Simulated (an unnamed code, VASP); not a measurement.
**One calculation of TlCl3, two programs**

```
Cl Tl
1.0
     6.63928    0.00000    0.00000
    -3.31033    5.75514    0.00000
     0.00000    0.00000   24.28820
Cl Tl
12 4
Direct
  0.45624 0.45624 0.30879
  0.17232 0.81537 0.30921
  0.81537 0.17232 0.30921
  0.45808 0.81503 0.43160
  0.81503 0.45808 0.43160
  0.17415 0.17415 0.43201
  0.77144 0.77144 0.56799
  0.48751 0.13057 0.56840
  0.13057 0.48751 0.56840
  0.77328 0.13022 0.69079
  0.13022 0.77328 0.69079
  0.48935 0.48935 0.69121
  0.48189 0.14850 0.37040
  0.14850 0.48189 0.37040
  0.79709 0.46370 0.62960
  0.46370 0.79709 0.62960
```

Alike in both runs: task single point; functional PBEsol; k mesh 5 × 5 × 1; occupations gaussian, width 0.05 eV; no spin polarisation.

```csv
,VASP,unnamed code
version,VASP 6.6.1,unnamed code
potentials or method,"VASP PAW PBE potentials, release 64 (Cl, Tl_d)","scalar-relativistic, plane waves, PAW"
plane-wave cutoff (eV),520,420
valence electrons in the cell,136,136
```

```csv
,VASP,unnamed code,unnamed code less VASP
gap on the k mesh at the Fermi level (eV),2.44,2.44,-0.001
least direct gap on the mesh (eV),2.44,2.44,-0.001
```

VASP's potentials were made for PBE, not for PBEsol. The unnamed code's warnings: xc potential rough in thin density.

Spin-orbit coupling is off throughout.

How long it took:

- unnamed code: 20 s of wall time on 4 threads of an Arm Neoverse V2, started by `dft run input.yaml --threads 4 --pin off --max-ram 10240MiB --backend cpu --events-out ev --progress --plain --runs-dir out`.

Each time is that of a single run on a host shared with other jobs, which can slow it. A run may also have computed things that aren't shown. The unnamed code was a development build. These times show the scale of the cost.
